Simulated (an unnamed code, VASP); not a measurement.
# B5P: VASP beside the unnamed code

```
CELL_PARAMETERS angstrom
4.23712 -2.96871 -0.00081
4.23712 2.96871 -0.00081
-2.96686 0.00000 4.14963
ATOMIC_POSITIONS crystal
B 0.82010 0.31832 0.92956
B 0.31832 0.82010 0.92956
B 0.17990 0.68168 0.07044
B 0.68168 0.17990 0.07044
B 0.00460 0.00460 0.67054
B 0.99540 0.99540 0.32946
B 0.99748 0.65910 0.66444
B 0.00252 0.34090 0.33556
B 0.65910 0.99748 0.66444
B 0.34090 0.00252 0.33556
P 0.29054 0.29054 0.10361
P 0.70946 0.70946 0.89639
```

Alike in both runs: functional PBE; k mesh 8 × 8 × 8; occupations gaussian, width 0.1 eV; no spin polarisation.

The unnamed code relaxed the structure, and its values are those at the end. VASP's run is a single point on that final structure, the one shown.

|  | VASP | unnamed code |
| --- | --- | --- |
| version | VASP 6.6.1 | unnamed code |
| potentials or method | VASP PAW PBE potentials, release 64 (B, P) | scalar-relativistic, plane waves, PAW |
| plane-wave cutoff (eV) | 500 | 420 |
| valence electrons in the cell | 40 | 40 |

VASP gave:

```
gap on the k mesh at the Fermi level (eV) : none
pressure (GPa)                            : -0.1
rms of the force components (eV/Å)        : 0.009
```

Q: What did the unnamed code give for the same quantities?

A: gap on the k mesh at the Fermi level (eV): none; pressure (GPa): 0.0; rms of the force components (eV/Å): 0.001.

A gap of «none» marks a metal or a gap that the smearing closes. The functional is the same, so the differences come from potentials, cutoffs and numerics.

Cost of the runs:

- unnamed code: 5.3 min of wall time on 1 thread of an Intel Xeon at 2.5 GHz (Skylake/Cascade Lake), started by `dft run input.yaml --threads 1 --pin off --max-ram 2560MiB --backend cpu --events-out ev --progress --plain --runs-dir out`.

Each time is that of a single run on a shared host, so it is rough. The unnamed code's time covers its whole relaxation, of 7 steps. The unnamed code was a development build. These times show the scale of the cost.
